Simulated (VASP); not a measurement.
A run of VASP 6.6.1 is set up as follows.

The input INCAR:

```
  PREC = Accurate
  ENCUT = 520
  EDIFF = 1E-6
  ISMEAR = -1
  SIGMA = 0.1
  LREAL = F
  LASPH = T
  NELM = 80
  ALGO = Normal
  ISIF = 2
  LWAVE = F
  LCHARG = F
  GGA = PE
  NBANDS = 16
```

Contents of KPOINTS:

```
regular mesh
0
Gamma
  4 4 4
```

Contents of POSCAR:

```
GaSb
1.0
    0.0000000000      3.1100000000      3.1100000000
    3.1100000000      0.0000000000      3.1100000000
    3.1100000000      3.1100000000      0.0000000000
Ga Sb
1 1
Direct
    0.0055692952      0.0055692952      0.0055692952
    0.2500000000      0.2500000000      0.2500000000
```

Potentials or basis: VASP PAW PBE potentials, release 64 (Ga_d, Sb).

Run with:

```bash
$ cat potpaw_PBE.64/Ga_d/POTCAR potpaw_PBE.64/Sb/POTCAR > POTCAR
$ mpirun -np 1 vasp_std > vasp.out
```

Question: Predict the band gap on the k mesh.

Answer: Zero (filled and empty bands touch).

Question: What does it give for the pressure?

Answer: 0.7 GPa.

Forces on the atoms (eV/Å):
```
Ga  -0.247 -0.247 -0.247
Sb   0.247  0.247  0.247
```

Caveat: the k points lie up to 0.44 Å⁻¹ apart; semilocal functionals underestimate gaps, and a narrow one can read as zero; spin-orbit coupling is left out, which moves the levels of the heavy elements.

The PBE single point behind this (2 atoms in its input) took 28 s (wall time) on one MPI rank of Intel Xeon 8259CL. The host was shared with other jobs, which can slow a run.
